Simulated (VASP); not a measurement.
## CoO: single point with PBE+U

Crystal: CoO.

```
CELL_PARAMETERS angstrom
0.00000 2.13561 2.13561
2.13561 0.00000 2.13561
2.13561 2.13561 0.00000
ATOMIC_POSITIONS crystal
Co 0.00000 0.00000 0.00000
O 0.50000 0.50000 0.50000
```

```yaml
Program: VASP 6.6.1
Task: single point
Functional: PBE
Potentials_or_basis: VASP PAW PBE potentials, release 64 (Co_sv, O)
Cutoff: 700 eV
k_mesh: 18 × 18 × 18
Occupations: gaussian, width 0.15 eV
Spin: collinear spin, ferromagnetic start
Starting_moments: "[2.79, 0.28] μB"
Hubbard_terms: Co d U = 3.32 eV
Dipole_correction: no
Further_INCAR_settings: ALGO = Normal; EDIFF = 1e-06; NBANDS = 22
```

The pressure is -1.9 GPa. The band gap on the k mesh is zero (filled and empty bands overlap) and the net moment is 3.00 μB per cell. The site moments are Co +2.69; O +0.25 μB. The valence electrons inside the program's atomic spheres are Co 14.88; O 5.00.

Levels at points of the mesh, in eV from the Fermi level:
Spin up:
```csv
k point,band 9,band 10,band 11,band 12,band 13,band 14,band 15,band 16,band 17,band 18
"(0.00, 0.00, 0.00)",-4.12,-4.12,-2.60,-2.60,-2.60,1.29,17.10,17.92,17.92,17.92
"(0.50, 0.00, 0.00)",-3.51,-3.51,-2.67,-0.26,-0.26,5.36,9.62,13.63,13.63,20.35
"(0.50, 0.50, 0.00)",-3.83,-3.83,-3.68,-3.23,-3.23,6.05,10.18,11.50,15.97,15.97
```
Spin down:
| k point | band 8 | band 9 | band 10 | band 11 | band 12 | band 13 |
| --- | --- | --- | --- | --- | --- | --- |
| (0.00, 0.00, 0.00) | -2.13 | -1.10 | -1.10 | -1.10 | 1.70 | 1.70 |
| (0.50, 0.00, 0.00) | -3.94 | -0.08 | -0.08 | 0.20 | 4.10 | 4.10 |
| (0.50, 0.50, 0.00) | -3.39 | -2.18 | 0.08 | 0.08 | 2.21 | 2.61 |

Eigenvalues of the final occupation matrices:
```
    site  spin  trace               eigenvalues
site 1 d     1   4.68  0.92 0.92 0.92 0.95 0.95
site 1 d     2   2.01  0.10 0.10 0.61 0.61 0.61
```

It took 4.2 min on 1 thread of Intel(R) Xeon(R) Platinum 8259CL CPU @ 2.50GHz (Skylake/Cascade Lake), on a shared host, peak memory 0.32 GiB.

Caveat: a cell with one magnetic atom can't hold antiferromagnetic order, which such compounds often take. The state reached can hang on the start; a lower one may exist.
